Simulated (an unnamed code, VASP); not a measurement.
**P in VASP and in the unnamed code**

File INCAR:

```
PREC     = Accurate       # precision mode
ENCUT    = 500            # plane-wave cutoff, eV
EDIFF    = 1E-6           # SCF threshold, eV
ISMEAR   = -1             # smearing method
SIGMA    = 0.05           # smearing width, eV
LREAL    = F              # projectors in reciprocal space
LASPH    = T              # aspherical terms in the spheres
NELM     = 120            # most SCF steps
ALGO     = Normal         # electronic algorithm
ISIF     = 2              # what is computed and relaxed
LWAVE    = F              # write WAVECAR
LCHARG   = F              # write CHGCAR
GGA      = B5             # functional
ALDAX    = 1.0          
AGGAX    = 1.0          
AGGAC    = 1.0          
ALDAC    = 0.0          
NBANDS   = 18             # bands
GGA_COMPAT= F
```

KPOINTS

```
regular mesh
0
Gamma
  8 8 6
```

File POSCAR:

```
P
1.0
    1.6800600174     -5.5722225395      0.0000000000
    1.6800600174      5.5722225395      0.0000000000
    0.0000000000      0.0000000000      4.6327491080
P
4
Direct
    0.9041431300      0.0958568700      0.5888151700
    0.0958568700      0.9041431300      0.4111848300
    0.5958568700      0.4041431300      0.0888151700
    0.4041431300      0.5958568700      0.9111848300
```

input.yaml

```yaml
crystal:
  lattice:
    - [1.6800600174, -5.5722225395, 0.0]
    - [1.6800600174, 5.5722225395, 0.0]
    - [0.0, 0.0, 4.632749108]
  atoms:
    - { symbol: P, position: [0.90414313, 0.09585687, 0.58881517] }
    - { symbol: P, position: [0.09585687, 0.90414313, 0.41118483] }
    - { symbol: P, position: [0.59585687, 0.40414313, 0.08881517] }
    - { symbol: P, position: [0.40414313, 0.59585687, 0.91118483] }
hamiltonian:
  xc: blyp
  pseudopotentials: { kind: paw }
kpoints:
  mp_grid: { grid: [8, 8, 6] }
scf:
  occupations: { method: fermi_dirac, width: 0.05 }
output:
  forces: true
  stress: true
  eigenvalues: true
```

Alike in both runs: task single point; functional BLYP; k mesh 8 × 8 × 6; occupations fermi-dirac, width 0.05 eV; no spin polarisation.

|  | VASP | unnamed code |
| --- | --- | --- |
| version | VASP 6.6.1 | unnamed code |
| potentials or method | VASP PAW PBE potentials, release 64 (P) | unnamed-code PAW |
| plane-wave cutoff (eV) | 500 | 420 |
| valence electrons in the cell | 20 | 20 |

VASP gave:

```
gap on the k mesh at the Fermi level (eV)                     : 0.32
least direct gap on the mesh (eV)                             : 0.32
pressure (GPa)                                                : 1.9
traceless stress, the component that is largest in VASP (GPa) : -0.38
rms of the force components (eV/Å)                            : 0.009
```

Q: Which values does the unnamed code return?

A: gap on the k mesh at the Fermi level (eV): 0.31; least direct gap on the mesh (eV): 0.31; pressure (GPa): 2.0; traceless stress, the component that is largest in VASP (GPa): -0.42; rms of the force components (eV/Å): 0.016.

VASP's potentials were made for PBE, not for BLYP. Atom by atom the forces differ by 0.016 eV/Å (rms over components). With one functional, cell and mesh, what is left measures potentials, basis and numerics.

How long it took:

- unnamed code: 6.1 s of wall time on 2 threads of an AMD EPYC 7R43 (Zen 3), started by `dft run input.yaml --threads 2 --pin off --max-ram 5120MiB --backend cpu --events-out ev --progress --plain --runs-dir out`.

Each run was timed once on a host shared with other jobs, which can slow it. A time includes anything else that the run computed. The unnamed code was a development build. These times show the scale of the cost.
